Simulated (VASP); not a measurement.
Crystal: Mg2SO.

```xyz
4
Lattice="1.7971 1.0376 6.0297 -1.7971 1.0376 6.0297 0.0000 -2.0751 6.0297" Properties=species:S:1:pos:R:3 pbc="T T T"
O     0.0000    0.0000    0.0201
S     0.0000    0.0000    9.0917
Mg    0.0000    0.0000   11.5176
Mg    0.0000    0.0000    1.9818
```

Base run:

```yaml
Program: VASP 6.6.1
Functional: PBE
Potentials_or_basis: VASP PAW PBE potentials, release 64 (O, S, Mg)
Cutoff: 600 eV
k_mesh: 6 × 6 × 6
Occupations: gaussian, width 0.01 eV
Spin: no spin polarisation
```

Its results: band gap on the k mesh 1.30 eV; pressure 1.6 GPa; largest force 0.121 eV/Å.

**Question.** The run is repeated on the same cell with these changes: functional from PBE to PBEsol; k mesh from 6 × 6 × 6 to 2 × 2 × 2. What comes out?

**Answer.** Band gap on the k mesh 1.01 eV; pressure 2.3 GPa; largest force 0.179 eV/Å.

Several settings changed at once.

Caveats: some runs use coarse meshes; the PAW data sets were made with another functional, which shifts forces and pressure a little (at least some runs).

A k mesh can miss the band edges.

Wall times with 4 atoms in the input: PBEsol single point, 18 s; PBE single point, 2.1 min. They ran on one MPI rank of Intel Xeon 8481C. Launch command: `mpirun -np 1 vasp_std > vasp.out`. This isn't a like-for-like benchmark. The hosts were shared, so the times are rough.
